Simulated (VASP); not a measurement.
Set up this calculation in VASP 6.6.1, as the native input.

| Item | Value |
| --- | --- |
| Task | single point |
| Functional | LDA |
| Potentials or basis | VASP PAW LDA potentials, release 64 (Sn_d, O) |
| Cutoff | 520 eV |
| k mesh | 8 × 6 × 6 |
| Occupations | gaussian, width 0.05 eV |
| Spin | no spin polarisation |
| Dipole correction | no |
| Further INCAR settings | ALGO = Normal; EDIFF = 1e-07; NBANDS = 28 |

The structure of SnO lies in POSCAR:

```
SnO
1.0
    3.3550050000      0.0000000000      0.0000000000
    0.0000000000      5.6741040000      0.0000000000
    0.0000000000      0.0000000000      4.2219700000
Sn O
2 2
Direct
   -0.0948427950      0.1758300047      0.5664366572
    0.5000000000      0.7680910000      0.0131440000
    0.0000000000      0.8912500000      0.7368570000
    0.5000000000      0.1087500000      0.2368570000
```

This cell differs from its parent crystal: atom 1 (Sn) moved by (-0.450, +0.225) A along [1 1 0] and z.

These files were run (other wordings do the same):

INCAR

```
SYSTEM = SnO
ALGO = Normal
EDIFF = 1E-7
ENCUT = 520
GGA = CA
ISIF = 2
ISMEAR = 0
LASPH = .True.
LCHARG = .False.
LREAL = .False.
LWAVE = .False.
NBANDS = 28
NELM = 80
PREC = Accurate
SIGMA = 0.05
```

KPOINTS

```
k-points
0
Gamma
  8 6 6
  0 0 0
```

Potentials or basis: VASP PAW LDA potentials, release 64 (Sn_d, O).

Command:

```bash
$ cat potpaw_LDA.64/Sn_d/POTCAR potpaw_LDA.64/O/POTCAR > POTCAR
$ mpirun -np 1 vasp_std > vasp.out
```

It gave:

| Quantity | Value |
| --- | --- |
| Pressure | 8.0 GPa |
| Largest force | 7.797 eV/Å |
| Band gap on the k mesh | 1.35 eV (least direct gap 1.57 eV) |

Caveat: the cell differs from its parent crystal (atom 1 (Sn) moved by (-0.450, +0.225) A along [1 1 0] and z); the stress differs along the axes, from 1 to 19 GPa; spin-orbit coupling is left out, which moves the levels of the heavy elements; forces of over 1 eV/Å act on the atoms, so gaps and moduli don't describe the material at rest.

Run time: 5.4 min on 1 thread of Intel Xeon 8259CL, on a shared host, peak memory 0.36 GiB.
